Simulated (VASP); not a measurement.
# HfSi3O2 (C2/m) in VASP: single point with PBE

Aim: the single point of HfSi3O2 with PBE.

All numbers are computed with VASP 6.6.1; they aren't measurements. Logs are shortened: lines on timing, memory, paths and dates and some standing lists are left out, and cuts for length are marked.

### 1 The cell of the first run

It takes space group C2/m (No. 12, monoclinic). Conventional cell: a = 5.310 Å, b = 5.214 Å, c = 12.428 Å, α = 90.00°, β = 96.11°, γ = 90.00°. Within 2.8 Å of Hf (site symmetry m) lie 4 O at 2.09 Å. Si (site symmetry 2) has 4 Si at 2.60 to 2.66 Å and 4 Hf at 2.94 Å and 2 O at 3.23 Å within 3.4 Å. Si (site symmetry 1) has 1 O at 1.76 Å within 2.3 Å. Within 2.3 Å of O (site symmetry 1) lie 1 Si at 1.76 Å and 2 Hf at 2.09 Å.

### 2 Single point, PBE

The input, INCAR:

```
  PREC = Accurate
  ENCUT = 520
  EDIFF = 1E-6
  ISMEAR = 0
  SIGMA = 0.1
  LREAL = F
  LASPH = T
  NELM = 60
  ALGO = Normal
  ISIF = 2
  LWAVE = F
  LCHARG = F
  GGA = PE
  NBANDS = 46
```

The input, KPOINTS:

```
Automatic mesh
0
Gamma
  8 8 4
```

The input, POSCAR:

```
HfSi3O2
1.0
    2.6549999986     -2.6070008610      0.0010709781
    2.6549999986      2.6070008610      0.0010709781
   -1.3286011004      0.0000000000     12.3570835470
Hf Si O
2 6 4
Direct
    0.7960929430      0.7960929430      0.6840608903
    0.2039070570      0.2039070570      0.3159391097
    0.2504975946      0.7495024054      0.5000000000
    0.7495024054      0.2504975946      0.5000000000
    0.8516494381      0.3503675792      0.9038882027
    0.3503675792      0.8516494381      0.9038882027
    0.1483505619      0.6496324208      0.0961117973
    0.6496324208      0.1483505619      0.0961117973
    0.8154157797      0.3153265343      0.7612274593
    0.3153265343      0.8154157797      0.7612274593
    0.1845842203      0.6846734657      0.2387725407
    0.6846734657      0.1845842203      0.2387725407
```

Potentials or basis: VASP PAW PBE potentials, release 64 (Hf_pv, Si, O).

Launch:

```
cat potpaw_PBE.64/Hf_pv/POTCAR potpaw_PBE.64/Si/POTCAR potpaw_PBE.64/O/POTCAR > POTCAR
mpirun -np 1 vasp_std > vasp.out
```

OUTCAR:

```text
PREC = Accurate
   ENCUT = 520
   EDIFF = 1E-6
   ISMEAR = 0
   LREAL = F
   LASPH = T
   NELM = 60
   ISIF = 2
   GGA = PE

 ion  position               nearest neighbor table
   1  0.796  0.796  0.684-  10 2.09   9 2.09   9 2.09  10 2.09   4 2.94   3 2.94   3 2.94   4 2.94
                             5 3.29   6 3.29   5 3.29   6 3.29
   2  0.204  0.204  0.316-  11 2.09  12 2.09  11 2.09  12 2.09   4 2.94   3 2.94   3 2.94   4 2.94
                             8 3.29   7 3.29   7 3.29   8 3.29
   3  0.250  0.750  0.500-   4 2.60   4 2.61   4 2.66   4 2.66   1 2.94   2 2.94   1 2.94   2 2.94

   4  0.750  0.250  0.500-   3 2.60   3 2.61   3 2.66   3 2.66   1 2.94   2 2.94   2 2.94   1 2.94

   5  0.852  0.350  0.904-   9 1.76   6 2.60   6 2.61   6 2.66   6 2.66   8 2.72   7 2.72   1 3.29
                             1 3.29
   6  0.350  0.852  0.904-  10 1.76   5 2.60   5 2.61   5 2.66   5 2.66   7 2.72   8 2.72   1 3.29
                             1 3.29
   7  0.148  0.650  0.096-  11 1.76   8 2.60   8 2.61   8 2.66   8 2.66   6 2.72   5 2.72   2 3.29
                             2 3.29
   8  0.650  0.148  0.096-  12 1.76   7 2.60   7 2.61   7 2.66   7 2.66   5 2.72   6 2.72   2 3.29
                             2 3.29
   9  0.815  0.315  0.761-   5 1.76   1 2.09   1 2.09
  10  0.315  0.815  0.761-   6 1.76   1 2.09   1 2.09
  11  0.185  0.685  0.239-   7 1.76   2 2.09   2 2.09
  12  0.685  0.185  0.239-   8 1.76   2 2.09   2 2.09

  LATTYP: Found a base centered monoclinic cell.
 ALAT       =     5.3100004292
 B/A-ratio  =     0.9819211489
 C/A-ratio  =     2.3405463576
 COS(beta)  =    -0.1065001764

  Lattice vectors:

 A1 = (   2.6549999986,  -2.6070008610,   0.0010709781)
 A2 = (   2.6549999986,   2.6070008610,   0.0010709781)
 A3 = (  -1.3286011004,   0.0000000000,  12.3570835470)

Analysis of symmetry for initial positions (statically):
=====================================================================
 Subroutine PRICEL returns:
 Original cell was already a primitive cell.

 Routine SETGRP: Setting up the symmetry group for a
 base centered monoclinic supercell.

 Subroutine GETGRP returns: Found  4 space group operations
 (whereof  4 operations were pure point group operations)
 out of a pool of  4 trial point group operations.

The static configuration has the point symmetry C_2h.

Analysis of symmetry for dynamics (positions and initial velocities):
=====================================================================
 Subroutine PRICEL returns:
 Original cell was already a primitive cell.

 Routine SETGRP: Setting up the symmetry group for a
 base centered monoclinic supercell.

 Subroutine GETGRP returns: Found  4 space group operations
 (whereof  4 operations were pure point group operations)
 out of a pool of  4 trial point group operations.

The dynamic configuration has the point symmetry C_2h.

 Subroutine INISYM returns: Found  4 space group operations
 (whereof  4 operations are pure point group operations),
 and found     1 'primitive' translations

----------------------------------------------------------------------------------------

                                     Primitive cell

  volume of cell :     171.0687

  direct lattice vectors                    reciprocal lattice vectors
     2.654999999 -2.607000861  0.001070978     0.188315750 -0.191791268  0.020247214
     2.654999999  2.607000861  0.001070978     0.188315750  0.191791268  0.020247214
    -1.328601100  0.000000000 12.357083547    -0.000032642  0.000000000  0.080921734

  length of vectors
     3.720951441  3.720951441 12.428302164     0.269548997  0.269548997  0.080921741

  position of ions in fractional coordinates (direct lattice)
     0.796092943  0.796092943  0.684060890
     0.203907057  0.203907057  0.315939110
     0.250497595  0.749502405  0.500000000
     0.749502405  0.250497595  0.500000000
     0.851649438  0.350367579  0.903888203
     0.350367579  0.851649438  0.903888203
     0.148350562  0.649632421  0.096111797
     0.649632421  0.148350562  0.096111797
     0.815415780  0.315326534  0.761227459
     0.315326534  0.815415780  0.761227459
     0.184584220  0.684673466  0.238772541
     0.684673466  0.184584220  0.238772541

  ion indices of the primitive-cell ions
   primitive index   ion index
                 1           1
                 2           2
                 3           3
                 4           4
                 5           5
                 6           6
                 7           7
                 8           8
                 9           9
                10          10
                11          11
                12          12

----------------------------------------------------------------------------------------

 KPOINTS: Automatic mesh

Automatic generation of k-mesh.
 Grid dimensions read from file:
 generate k-points for:    8    8    4

 Generating k-lattice:

  Cartesian coordinates                     Fractional coordinates (reciprocal lattice)
     0.023539469 -0.023973908  0.002530902     0.125000000 -0.000000000  0.000000000
     0.023539469  0.023973908  0.002530902    -0.000000000  0.125000000  0.000000000
    -0.000008161  0.000000000  0.020230434     0.000000000  0.000000000  0.250000000

  Length of vectors
     0.033693625  0.033693625  0.020230435

  Shift w.r.t. Gamma in fractional coordinates (k-lattice)
     0.000000000  0.000000000  0.000000000

 Subroutine IBZKPT returns following result:
 ===========================================

 Found     78 irreducible k-points:

 Following reciprocal coordinates:
            Coordinates               Weight
  0.000000  0.000000  0.000000      1.000000
  0.125000 -0.000000  0.000000      4.000000
  0.250000 -0.000000  0.000000      4.000000
  0.375000 -0.000000  0.000000      4.000000
  0.500000 -0.000000  0.000000      2.000000
  0.125000  0.125000  0.000000      2.000000
[... 16 lines left out ...]
  0.125000  0.000000  0.250000      4.000000
  0.250000  0.000000  0.250000      4.000000
 [... further k-points ...]
   k-points           NKPTS =     78   k-points in BZ     NKDIM =     78   number of bands    NBANDS=     46
   number of dos      NEDOS =    301   number of ions     NIONS =     12
   total plane-waves  NPLWV =  75264
   dimension x,y,z NGX =    28 NGY =   28 NGZ =   96
   dimension x,y,z NGXF=    56 NGYF=   56 NGZF=  192
   ions per type =               2   6   4
   NGX,Y,Z   is equivalent  to a cutoff of  12.51, 12.51, 12.84 a.u.
   NGXF,Y,Z  is equivalent  to a cutoff of  25.02, 25.02, 25.68 a.u.
 SYSTEM =  unknown system
   PREC   = accura    normal or accurate (medium, high low for compatibility)
   ISTART =      0    job   : 0-new  1-cont  2-samecut
   ICHARG =      2    charge: 1-file 2-atom 10-const
   ISPIN  =      1    spin polarized calculation?
   LNONCOLLINEAR =      F non collinear calculations
   LSORBIT =      F    spin-orbit coupling
   LASPH  =      T    aspherical Exc in radial PAW
   ENCUT  =  520.0 eV  38.22 Ry    6.18 a.u.   6.92  6.92 23.11*2*pi/ulx,y,z
   NELM   =     60;   NELMIN=  2; NELMDL= -5     # of ELM steps
   EDIFF  = 0.1E-05   stopping-criterion for ELM
   LREAL  =      F    real-space projection
   EDIFFG = 0.1E-04   stopping-criterion for IOM
   NSW    =      0    number of steps for IOM
   IBRION =     -1    ionic relax: 0-MD 1-quasi-New 2-CG
   NFREE  =      0    steps in history (QN), initial steepest desc. (CG)
   ISIF   =      2    stress and relaxation
   ISYM   =      2    0-nonsym 1-usesym 2-fastsym
   POTIM  = 0.5000    time-step for ionic-motion
   TEBEG  =    0.0;   TEEND  =   0.0 temperature during run
   PSTRESS=    0.0 pullay stress
   NELECT =      68.0000    total number of electrons
   NUPDOWN=      -1.0000    fix difference up-down
   EMIN   =  10.00;   EMAX   =-10.00  energy-range for DOS
   EFERMI =   0.00;   METHOD = LEGACY
   ISMEAR =     0;   SIGMA  =   0.10  broadening in eV -4-tet -1-fermi 0-gaus
   EFERMI_NEDOS =   21; number of points for ismear=-14 and -15
   IALGO  =     38    algorithm
   IMIX   =      4    mixing-type and parameters
     AMIX     =   0.40;   BMIX     =  1.00
     AMIX_MAG =   1.60;   BMIX_MAG =  1.00
  volume/ion in A,a.u.               =      14.26        96.20
  Fermi-wavevector in a.u.,A,eV,Ry     =   1.203707  2.274677 19.713641  1.448912
  Thomas-Fermi vector in A             =   2.339453
   LORBIT       =      0    0 simple, 1 ext, 2 COOP (PROOUT), +10 PAW based schemes
   GGA     = PE    functional components
   LHFCALC =     F    Hartree Fock is set to
   AEXX    =    0.0000 exact exchange contribution
   IVDW    =     0    specifies the selected vdW correction
   LEPSILON=     F    determine dielectric tensor
   LRPA    =     F    only Hartree local field effects (RPA)
 non-spin polarized calculation
 Gauss-broadening in eV      SIGMA  =   0.10
  energy-cutoff  :      520.00
  volume of cell :      171.07
 maximum number of plane-waves:      4639
   NGX = 13   NGY = 13   NGZ = 45

 number of electron      68.0000019 magnetization

 Free energy of the ion-electron system (eV)
  ---------------------------------------------------
  ext. energy  EPLUGINS =         0.00000000
  ---------------------------------------------------
  free energy    TOTEN  =       -88.28549945 eV

  energy without entropy =      -88.27661191  energy(sigma->0) =      -88.28105568

 E-fermi :   6.9685     XC(G=0): -10.8172

 val. band max:        6.9642944744   @ k =   0.5000  -0.0000   0.0000
 cond. band min:       6.9766449747   @ k =  -0.1250   0.3750   0.2500
 fundamental gap:      0.0123505003
 Fermi energy:         6.9684630170

 k-point     1 :       0.0000    0.0000    0.0000
  band No.  band energies     occupation
      1     -24.7395      2.00000
      2     -24.7363      2.00000
      3     -24.6519      2.00000
      4     -24.6517      2.00000
      5     -24.6487      2.00000
      6     -24.6485      2.00000
[... 38 lines left out ...]
     45      10.4465      0.00000
     46      11.4171      0.00000
[... 1086 lines left out ...]
      6     -24.6460      2.00000
[... 38 lines left out ...]
     45      10.8921      0.00000
     46      11.1432      0.00000

 [... further k-points ...]

------------------------ aborting loop because EDIFF is reached ----------------------------------------

  FORCE on cell =-STRESS in cart. coord.  units (eV):
  Direction    XX          YY          ZZ          XY          YZ          ZX
  --------------------------------------------------------------------------------------
  -------------------------------------------------------------------------------------
  Total       -1.0170205     -0.9818707     -0.6387203      0.0000000      0.0000000     -0.0125622
  in kB       -9.5251055     -9.1959031     -5.9820601      0.0000000      0.0000000     -0.1176542
  external PRESSURE =      -8.2343563 kB  Pullay stress =       0.0000000 kB

 VOLUME and BASIS-vectors are now :
 -----------------------------------------------------------------------------
  energy-cutoff  :      520.00
  volume of cell :      171.07
      direct lattice vectors                 reciprocal lattice vectors
     2.654999999 -2.607000861  0.001070978     0.188315750 -0.191791268  0.020247214
     2.654999999  2.607000861  0.001070978     0.188315750  0.191791268  0.020247214
    -1.328601100  0.000000000 12.357083547    -0.000032642  0.000000000  0.080921734

 POSITION                                       TOTAL-FORCE (eV/Angst)
 -----------------------------------------------------------------------------------
      3.31841      0.00000      8.45470         0.004723      0.000000      0.216766
      0.66299      0.00000      3.90452        -0.004723      0.000000     -0.216766
      1.99070      1.30091      6.17961         0.000000      0.001500      0.000000
      1.99070     -1.30091      6.17961         0.000000     -0.001500      0.000000
      1.99045     -1.30684     11.17071        -0.000016     -0.001296      0.008080
      1.99045      1.30684     11.17071        -0.000016      0.001296      0.008080
      1.99095      1.30684      1.18852         0.000016      0.001296     -0.008080
      1.99095     -1.30684      1.18852         0.000016     -0.001296     -0.008080
      1.99075     -1.30373      9.40776        -0.003407     -0.000048     -0.136376
      1.99075      1.30373      9.40776        -0.003407      0.000048     -0.136376
      1.99065      1.30373      2.95146         0.003407      0.000048      0.136376
      1.99065     -1.30373      2.95146         0.003407     -0.000048      0.136376
 -----------------------------------------------------------------------------------
    total drift:                                0.000000      0.000000      0.000000

  FREE ENERGIE OF THE ION-ELECTRON SYSTEM (eV)
  ---------------------------------------------------
  free  energy   TOTEN  =       -88.2854994529 eV

  energy  without entropy=      -88.2766119075  energy(sigma->0) =      -88.28105568
```

Run time: 6.2 min. Hardware: 1 thread of Intel Xeon 6975P-C (Granite Rapids), shared host; peak memory 0.59 GiB.

What came out:

```yaml
Free_energy: -88.2855 eV
Pressure: -0.8 GPa
Largest_force: 0.217 eV/Å
Band_gap_on_the_k_mesh: zero (bands 34 and 35 overlap by 2.59 eV)
```

Forces on the atoms (eV/Å):
```
Hf   0.005  0.000  0.217
Hf  -0.005  0.000 -0.217
Si   0.000  0.002  0.000
Si   0.000 -0.002  0.000
Si   0.000 -0.001  0.008
Si   0.000  0.001  0.008
Si   0.000  0.001 -0.008
Si   0.000 -0.001 -0.008
O   -0.003  0.000 -0.136
O   -0.003  0.000 -0.136
O    0.003  0.000  0.136
O    0.003  0.000  0.136
```

Caveat: spin-orbit coupling is left out, which moves the levels of the heavy elements.
